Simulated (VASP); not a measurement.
Write the native input for VASP 6.6.1 that does the following.

```
Task                   : single point
Functional             : PBEsol
Potentials or basis    : VASP PAW PBE potentials, release 64 (Sr_sv, Co)
Cutoff                 : 520 eV
k mesh                 : 8 × 8 × 8
Occupations            : gaussian, width 0.05 eV
Spin                   : collinear spin, ferromagnetic start
Starting moments       : [0.0, 1.62, 1.62, 1.62] μB
Dipole correction      : no
Further INCAR settings : ALGO = Fast; EDIFF = 1e-06; NBANDS = 30
```

The structure of SrCo3 lies in POSCAR:

```
SrCo3
1.0
    3.9102078348      0.0000000000      0.0000000000
    0.0000000000      3.9102078348      0.0000000000
    0.0000000000      0.0000000000      3.9102078348
Sr Co
1 3
Direct
    0.0000000000      0.0000000000      0.0000000000
    0.0000000000      0.5000000000      0.5000000000
    0.5000000000      0.5051148176      0.0000000000
    0.5000000000      0.0000000000      0.5000000000
```

This cell differs from its parent crystal: atom 3 (Co) moved 0.02 Å along y.

One way to write it, as run:

INCAR

```
PREC = Accurate
ENCUT = 520
EDIFF = 1E-6
ISMEAR = 0
SIGMA = 0.05
LREAL = F
LASPH = T
NELM = 150
ALGO = Fast
ISIF = 2
LWAVE = F
LCHARG = F
ISPIN = 2
MAGMOM = 0 1.62 1.62 1.62
LORBIT = 11
LMAXMIX = 4
GGA = PS
NBANDS = 30
```

KPOINTS

```
Automatic mesh
0
Gamma
  8 8 8
```

Potentials or basis: VASP PAW PBE potentials, release 64 (Sr_sv, Co).

Run with:

```bash
$ cat potpaw_PBE.64/Sr_sv/POTCAR potpaw_PBE.64/Co/POTCAR > POTCAR
$ mpirun -np 1 vasp_std > vasp.out
```

It gave:

```
Pressure                                              : 0.5 GPa
Largest force                                         : 0.101 eV/Å
Net moment                                            : 4.09 μB per cell
Site moments                                          : Sr -0.11; Co +1.45 μB
Valence electrons inside the program's atomic spheres : Sr 8.39; Co 8.04
```

Caveat: the cell differs from its parent crystal (atom 3 (Co) moved 0.02 Å along y); the PAW data sets were made with another functional, which shifts forces and pressure a little.

Wall time 11 min on 1 thread of Intel Xeon 8259CL, on a shared host, peak memory 0.44 GiB.
